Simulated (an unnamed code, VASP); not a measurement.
# One calculation of Yb, two programs

```
CELL_PARAMETERS angstrom
3.87990 0.00000 0.00000
-1.93995 3.36009 0.00000
0.00000 0.00000 6.38590
ATOMIC_POSITIONS crystal
Yb 0.33333 0.66667 0.25000
Yb 0.66667 0.33333 0.75000
```

Alike in both runs: task electric field gradients; functional PBE; k mesh 11 × 11 × 6; occupations fermi-dirac, width 0.03 eV; non-collinear spin, spin-orbit coupling.

```csv
,VASP,unnamed code
version,VASP 6.6.1,unnamed code
potentials or method,"VASP PAW PBE potentials, release 64 (Yb)","PAW with the unnamed code's default frozen-core files, fully relativistic files with spin-orbit coupling"
plane-wave cutoff (eV),520,420
valence electrons in the cell,48,48
```

VASP gave:

```
pressure (GPa)                                                : -1.3
traceless stress, the component that is largest in VASP (GPa) : 0.07
size of Vzz on the site where it differs most (V/Å²)          : 13.9
```

Problem. Estimate the unnamed code's values.

Solution. Pressure (GPa): -2.9; traceless stress, the component that is largest in VASP (GPa): 0.05; size of Vzz on the site where it differs most (V/Å²): 15.0.
